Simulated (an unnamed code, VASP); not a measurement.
**I: VASP beside the unnamed code**

```xyz
2
Lattice="3.8060 0.0000 0.0000 -1.9030 3.2961 0.0000 0.0000 0.0000 4.8934" Properties=species:S:1:pos:R:3 pbc="T T T"
I     0.0000    2.1974    1.2234
I     1.9030    1.0987    3.6701
```

Alike in both runs: task single point; functional LDA; k mesh 12 × 12 × 7; occupations fermi-dirac, width 0.08 eV; collinear spin.

|  | VASP | unnamed code |
| --- | --- | --- |
| version | VASP 6.6.1 | unnamed code |
| potentials or method | VASP PAW LDA potentials, release 64 (I), cutoff 520 eV | all-electron LAPW, scalar-relativistic |

|  | VASP | unnamed code | unnamed code less VASP |
| --- | --- | --- | --- |
| gap on the k mesh at the Fermi level (eV) | none | none | - |
| pressure (GPa) | 2.9 | 2.9 | +0.01 |

LDA's correlation is that of Perdew and Zunger in VASP and of Perdew and Wang (1992) in the unnamed code. A gap of «none» marks a metal or a gap that the smearing closes. The unnamed code ran all-electron here, and VASP with PAW potentials. The unnamed code's warnings: no starting moments, stability check not made.

Neither program's run includes spin-orbit coupling.

Run times:

|  | VASP | unnamed code |
| --- | --- | --- |
| wall time | not given | 31 s |
| run on | 1 core | 1 thread |
| processor | Intel Xeon 8259CL | Arm Neoverse V2 |
| launch command | `mpirun -np 1 vasp_std > vasp.out` | `dft run input.yaml --threads 1 --pin off --max-ram 2048MiB --backend cpu --events-out ev --progress --plain --runs-dir out` |

Each run was timed once on a host shared with other jobs, which can slow it. A run may also have computed things that aren't shown. The unnamed code was a development build. These times show the scale of the cost.
